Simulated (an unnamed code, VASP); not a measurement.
# ZnPtC6N6: VASP beside the unnamed code

```
Zn Pt C N
1.0
     0.00000    5.26205    5.26205
     5.26205    0.00000    5.26205
     5.26205    5.26205    0.00000
Zn Pt C N
1 1 6 6
Cartesian
  5.2621 5.2621 5.2621
  0.0000 0.0000 0.0000
  5.2621 5.2621 2.0020
  5.2621 5.2621 8.5221
  2.0020 5.2621 5.2621
  8.5221 5.2621 5.2621
  5.2621 2.0020 5.2621
  5.2621 8.5221 5.2621
  5.2621 5.2621 3.1580
  5.2621 5.2621 7.3661
  3.1580 5.2621 5.2621
  7.3661 5.2621 5.2621
  5.2621 3.1580 5.2621
  5.2621 7.3661 5.2621
```

Alike in both runs: functional PBE; k mesh 5 × 5 × 5; occupations fermi-dirac, width 0.05 eV; no spin polarisation.

The unnamed code relaxed the structure, and its values are those at the end. VASP's run is a single point on that final structure, the one shown.

|  | VASP | unnamed code |
| --- | --- | --- |
| version | VASP 6.6.1 | unnamed code |
| potentials or method | VASP PAW PBE potentials, release 64 (Zn, Pt, C, N) | plane-wave PAW, scalar-relativistic |
| plane-wave cutoff (eV) | 520 | 420 |
| valence electrons in the cell | 76 | 84 |

The unnamed code gave:

- gap on the k mesh at the Fermi level (eV): 5.09
- pressure (GPa): 2.1
- rms of the force components (eV/Å): 0.001

**Question.** Which values does VASP return?

**Answer.** gap on the k mesh at the Fermi level (eV): 5.03; pressure (GPa): 2.6; rms of the force components (eV/Å): 0.249.

One of these differences is far larger than is usual between the two programs; its cause wasn't traced. VASP's potentials hold 76 valence electrons a cell and the unnamed code's 84, so a difference there can come from the potentials and not from the codes. The unnamed code's warnings: stress scf threshold loose, xc potential rough in thin density.

Neither program's run includes spin-orbit coupling. Noted on VASP's run: the standard files for N, O and F lose accuracy on very short bonds.

How long it took:

|  | VASP | unnamed code |
| --- | --- | --- |
| wall time | not given | 66 s |
| run on | 1 core | 1 thread |
| processor | Intel Xeon Platinum 8259CL (Skylake/Cascade Lake) | Arm Neoverse V1 |
| launch command | `mpirun -np 1 vasp_std > vasp.out` | `dft run input.yaml --threads 1 --pin off --max-ram 3072MiB --backend cpu --events-out ev --progress --plain --runs-dir out` |

Each time is that of a single run on a host shared with other jobs, which can slow it. The unnamed code's time covers its whole relaxation, of 5 steps. The unnamed code was a development build. These times show the scale of the cost.
